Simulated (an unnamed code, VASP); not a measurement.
**Two plane-wave programs on BN**

The input INCAR:

```
PREC = Accurate
ENCUT = 600
EDIFF = 1E-7
ISMEAR = 0
SIGMA = 0.02
LREAL = False
LASPH = True
NELM = 80
ALGO = Normal
ISIF = 3
LWAVE = False
LCHARG = False
GGA = PE
IBRION = 2
NSW = 70
EDIFFG = -0.005
```

KPOINTS

```
regular mesh
0
Gamma
  12 12 4
```

File POSCAR:

```
BN
1.0
    2.5064254169      0.0000000000      0.0000000000
   -1.2532127085      2.1706280837      0.0000000000
    0.0000000000      0.0000000000      6.6141240277
B N
2 2
Direct
    0.3333333333      0.6666666667      0.2500000000
    0.6666666667      0.3333333333      0.7500000000
    0.3333333333      0.6666666667      0.7500000000
    0.6666666667      0.3333333333      0.2500000000
```

Input for the unnamed code:

```yaml
crystal:
  lattice:
    - [2.5064254169, 0.0, 0.0]
    - [-1.2532127085, 2.1706280837, 0.0]
    - [0.0, 0.0, 6.6141240277]
  atoms:
    - { symbol: B, position: [0.3333333333, 0.6666666667, 0.25] }
    - { symbol: B, position: [0.6666666667, 0.3333333333, 0.75] }
    - { symbol: "N", position: [0.3333333333, 0.6666666667, 0.75] }
    - { symbol: "N", position: [0.6666666667, 0.3333333333, 0.25] }
basis:
  ecutwfc: 420
kpoints:
  mp_grid: { grid: [12, 12, 4] }
hamiltonian:
  xc: pbe
scf:
  occupations: { method: gaussian, width: 0.02 }
output:
  forces: true
  stress: true
  eigenvalues: true
relax:
  adjacent_minimum: "off"
  f_tol: 0.005
  max_steps: 50
  cell: { stress_tol: 0.05 }
```

Alike in both runs: task relaxation of cell and atoms; functional PBE; k mesh 12 × 12 × 4; occupations gaussian, width 0.02 eV; no spin polarisation.

|  | VASP | unnamed code |
| --- | --- | --- |
| version | VASP 6.6.1 | unnamed code |
| potentials or method | VASP PAW PBE potentials, release 64 (B, N), cutoff 600 eV | scalar-relativistic, plane waves, PAW |
| valence electrons in the cell | 16 | 16 |

|  | VASP | unnamed code | unnamed code less VASP |
| --- | --- | --- | --- |
| gap on the k mesh at the Fermi level, each at its own relaxed structure (eV) | 4.47 | 4.39 | -0.074 |
| relaxed volume (Å³/atom) | 10.43 | 11.44 | +1.005 |
| relaxed length of the cell vector where the two differ most in proportion (Å) | 7.635 | 8.371 | +0.7361 |

One of these differences is far larger than is usual between the two programs; its cause wasn't traced.

Noted on VASP's run: the volume moved by over 15 %.

Run times:

- unnamed code: 23 s of wall time on 1 thread (processor not recorded), started by `dft run input.yaml --threads 1 --pin off --max-ram 2560MiB --backend cpu --events-out ev --progress --plain --runs-dir out`.

Each run was timed once on a host shared with other jobs, which can slow it. The unnamed code's time covers its whole relaxation, of 26 steps. The unnamed code was a development build. These times show the scale of the cost.
